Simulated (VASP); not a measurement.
Input of a VASP 6.6.1 run:

Contents of INCAR:

```
  PREC = Accurate
  ENCUT = 400
  EDIFF = 1E-6
  ISMEAR = 0
  SIGMA = 0.05
  LREAL = F
  LASPH = T
  NELM = 120
  ALGO = Normal
  ISIF = 2
  LWAVE = F
  LCHARG = F
  GGA = PS
  NELECT = 120.0
  NBANDS = 72
  GGA_COMPAT = F
```

File KPOINTS:

```
Automatic mesh
0
Gamma
  4 4 4
```

File POSCAR:

```
Ca7S8
1.0
    0.0000000000      5.6343722939     -5.6343722939
    5.6343722939      5.6343722939      0.0000000000
    5.6343722939      0.0000000000     -5.6343722939
Ca S
7 8
Direct
    0.0000000000      0.0000000000      0.4999999739
    0.4999999739      0.0000000000      0.4999999739
    0.4999999739      0.4999999739      0.4999999739
    0.0000000000      0.0000000000      0.9999999478
    0.0000000000      0.4999999739      0.9999999478
    0.4999999739      0.0000000000      0.9999999478
    0.4999999739      0.4999999739      0.9999999478
    0.2548185361      0.7548185101      0.2451814378
    0.2548184474      0.2451815265      0.2451815265
    0.7451815004      0.7548184213      0.2451815265
    0.7499999609      0.2499999870      0.2499999870
    0.2499999870      0.7499999609      0.7499999609
    0.2548185361      0.2451814378      0.7548185101
    0.7451814117      0.7548185101      0.7548185101
    0.7451815004      0.2451815265      0.7548184213
```

Potentials or basis: VASP PAW PBE potentials, release 64 (Ca_sv, S).

Launch:

```bash
$ cat potpaw_PBE.64/Ca_sv/POTCAR potpaw_PBE.64/S/POTCAR > POTCAR
$ mpirun -np 1 vasp_std > vasp.out
```

Problem. What does it give for the largest force?

Solution. 0.017 eV/Å.

Forces in eV/Å, atoms in the order of the input:
```
Ca   0.000  0.000  0.000
Ca   0.000  0.000  0.000
Ca   0.000  0.000  0.000
Ca   0.000  0.000  0.000
Ca   0.000  0.000  0.000
Ca   0.000  0.000  0.000
Ca   0.000  0.000  0.000
S    0.000 -0.017  0.000
S    0.017  0.000  0.000
S    0.000  0.000 -0.017
S    0.000  0.000  0.000
S    0.000  0.000  0.000
S    0.000  0.000  0.017
S   -0.017  0.000  0.000
S    0.000  0.017  0.000
```

Caveat: the cell carries a net charge on a neutralising background, which shifts energy and pressure; the PAW data sets were made with another functional, which shifts forces and pressure a little.

Cost: the PBEsol single point behind this (15 atoms in its input) needed 6.1 min on one MPI rank of virtual AMD Turin. The host was shared with other jobs.
